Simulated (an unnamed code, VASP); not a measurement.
## Two plane-wave programs on CsSe

INCAR

```
SYSTEM = CsSe
PREC = Accurate
ENCUT = 600
EDIFF = 1E-6
ISMEAR = 0
SIGMA = 0.1
LREAL = .FALSE.
LASPH = .TRUE.
NELM = 80
ALGO = Normal
ISIF = 3
LWAVE = .FALSE.
LCHARG = .FALSE.
GGA = PE
IBRION = 2
NSW = 100
EDIFFG = -0.01
```

Contents of KPOINTS:

```
regular mesh
0
G
  14 14 14
  0 0 0
```

POSCAR

```
CsSe
1.0
    0.0000000000      3.6357785810      3.6357785810
    3.6357785810      0.0000000000      3.6357785810
    3.6357785810      3.6357785810      0.0000000000
Cs Se
1 1
Direct
    0.0000000000      0.0000000000      0.0000000000
    0.5000000000      0.5000000000      0.5000000000
```

Input for the unnamed code:

```yaml
crystal:
  lattice:
    - [0.0, 3.635778581, 3.635778581]
    - [3.635778581, 0.0, 3.635778581]
    - [3.635778581, 3.635778581, 0.0]
  atoms:
    - { symbol: Cs, position: [0.0, 0.0, 0.0] }
    - { symbol: Se, position: [0.5, 0.5, 0.5] }
basis:
  ecutwfc: 420
kpoints:
  mp_grid: { grid: [14, 14, 14] }
hamiltonian:
  xc: pbe
scf:
  occupations: { method: gaussian, width: 0.1 }
output:
  forces: true
  stress: true
  eigenvalues: true
relax:
  adjacent_minimum: "off"
  f_tol: 0.01
  max_steps: 80
  cell: { stress_tol: 0.05 }
```

Alike in both runs: task relaxation of cell and atoms; functional PBE; k mesh 14 × 14 × 14; occupations gaussian, width 0.1 eV; no spin polarisation.

```csv
,VASP,unnamed code
version,VASP 6.6.1,unnamed code
potentials or method,"VASP PAW PBE potentials, release 64 (Cs_sv, Se)","scalar-relativistic, plane waves, PAW"
plane-wave cutoff (eV),600,420
valence electrons in the cell,15,25
```

The unnamed code gave:

| Item | Value |
| --- | --- |
| gap on the k mesh at the Fermi level, each at its own relaxed structure (eV) | none |
| relaxed volume (Å³/atom) | 49.59 |
| relaxed length of the cell vector where the two differ most in proportion (Å) | 5.196 |

**Question.** What did VASP give for the same quantities?

**Answer.** gap on the k mesh at the Fermi level, each at its own relaxed structure (eV): none; relaxed volume (Å³/atom): 49.79; relaxed length of the cell vector where the two differ most in proportion (Å): 5.203.

A gap of «none» marks a metal or a gap that the smearing closes. VASP's potentials hold 15 valence electrons a cell and the unnamed code's 25, so a difference there can come from the potentials and not from the codes.

Neither program's run includes spin-orbit coupling.

Time and hardware:

- unnamed code: 50 s of wall time on 1 thread of an Arm Neoverse V1, started by `dft run input.yaml --threads 1 --pin off --max-ram 2560MiB --backend cpu --events-out ev --progress --plain --runs-dir out`.

Each time is that of a single run on a host shared with other jobs, which can slow it. The unnamed code's time covers its whole relaxation, of 4 steps. The unnamed code was a development build. These times show the scale of the cost.
